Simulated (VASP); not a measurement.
Si62P (a cell with a defect), 63 atoms in the cell. The cell holds a defect, 63 atoms: a = 10.860 Å, b = 10.860 Å, c = 10.860 Å, α = 90.00°, β = 90.00°, γ = 90.00°. 

```yaml
Program: VASP 6.6.1
Task: single point
Functional: PBE
Potentials_or_basis: VASP PAW PBE potentials, release 64 (Si, P)
Cutoff: 520 eV
k_mesh: 1 × 1 × 1
Occupations: gaussian, width 0.02 eV
Spin: no spin polarisation
Dipole_correction: no
Charge: -1
Further_INCAR_settings: LREAL = Auto; ALGO = Normal; EDIFF = 1e-06; NBANDS = 164; NELECT = 254.0
```

Potentials or basis: VASP PAW PBE potentials, release 64 (Si, P).

Launch:

```bash
$ cat potpaw_PBE.64/Si/POTCAR potpaw_PBE.64/P/POTCAR > POTCAR
$ mpirun -np 1 vasp_gam > vasp.out
```

Hardware: 1 thread of Oxide Virtual Turin-like Processor (shared host).

Task: Estimate the wall time of this run.

Result: It took 6.7 min on 1 thread of Oxide Virtual Turin-like Processor (shared host), peak memory 1 GiB. Counts: scf iterations 14, k points 1.
